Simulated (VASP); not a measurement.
Write the native input for VASP 6.6.1 that does the following.

| Property | Result |
| --- | --- |
| Task | single point |
| Functional | r2SCAN |
| Dispersion | rVV10 |
| Potentials or basis | VASP PAW PBE potentials, release 64 (Ta_pv, N) |
| Cutoff | 660 eV |
| k mesh | 16 × 16 × 16 |
| Occupations | gaussian, width 0.1 eV |
| Spin | no spin polarisation |
| Dipole correction | no |
| Further INCAR settings | ALGO = Normal; EDIFF = 1e-06; NBANDS = 15 |

The system is TaN.

```
Ta N
1.0
     0.00000    2.19349    2.19349
     2.19349    0.00000    2.19349
     2.19349    2.19349    0.00000
Ta N
1 1
Direct
  0.00000 0.00000 0.00000
  0.50000 0.50000 0.50000
```

The input as run:

POSCAR

```
TaN
1.0
    0.0000000000      2.1934857616      2.1934857616
    2.1934857616      0.0000000000      2.1934857616
    2.1934857616      2.1934857616      0.0000000000
Ta N
1 1
Direct
    0.0000000000      0.0000000000      0.0000000000
    0.5000000000      0.5000000000      0.5000000000
```

INCAR.step1

```
SYSTEM = TaN
ALGO = Normal
EDIFF = 1E-5
ENCUT = 660
GGA = PE
GGA_COMPAT = .FALSE.
ISMEAR = 0
LASPH = .TRUE.
LCHARG = .FALSE.
LREAL = .FALSE.
LWAVE = .TRUE.
NBANDS = 15
NELM = 120
PREC = Accurate
SIGMA = 0.1
```

INCAR.step2

```
SYSTEM = TaN
ALGO = Normal
BPARAM = 11.95
CPARAM = 0.0093
EDIFF = 1E-6
ENCUT = 660
GGA_COMPAT = .FALSE.
ISIF = 2
ISMEAR = 0
ISTART = 1
IVDW_NL = 2
LASPH = .TRUE.
LCHARG = .TRUE.
LELF = .TRUE.
LMIXTAU = .TRUE.
LREAL = .FALSE.
LUSE_VDW = .TRUE.
LVHAR = .TRUE.
LWAVE = .FALSE.
METAGGA = R2SCAN
NBANDS = 15
NELM = 120
PREC = Accurate
SIGMA = 0.1
```

KPOINTS

```
k-points
0
G
  16 16 16
  0 0 0
```

Potentials or basis: VASP PAW PBE potentials, release 64 (Ta_pv, N).

Run with:

```bash
$ cat potpaw_PBE.64/Ta_pv/POTCAR potpaw_PBE.64/N/POTCAR > POTCAR
$ cp INCAR.step1 INCAR
$ mpirun -np 1 vasp_std > vasp.out
$ cp INCAR.step2 INCAR
$ mpirun -np 1 vasp_std > vasp.out
```

It gave:

* Pressure: 2.8 GPa
* Band gap on the k mesh: zero (bands 8 and 9 overlap by 4.15 eV)

Caveat: the PAW data sets were made with another functional, which shifts forces and pressure a little; spin-orbit coupling is left out, which moves the levels of the heavy elements.

Run time: 5.7 min on 1 thread of Intel Xeon 8481C (shared host), peak memory 0.32 GiB.
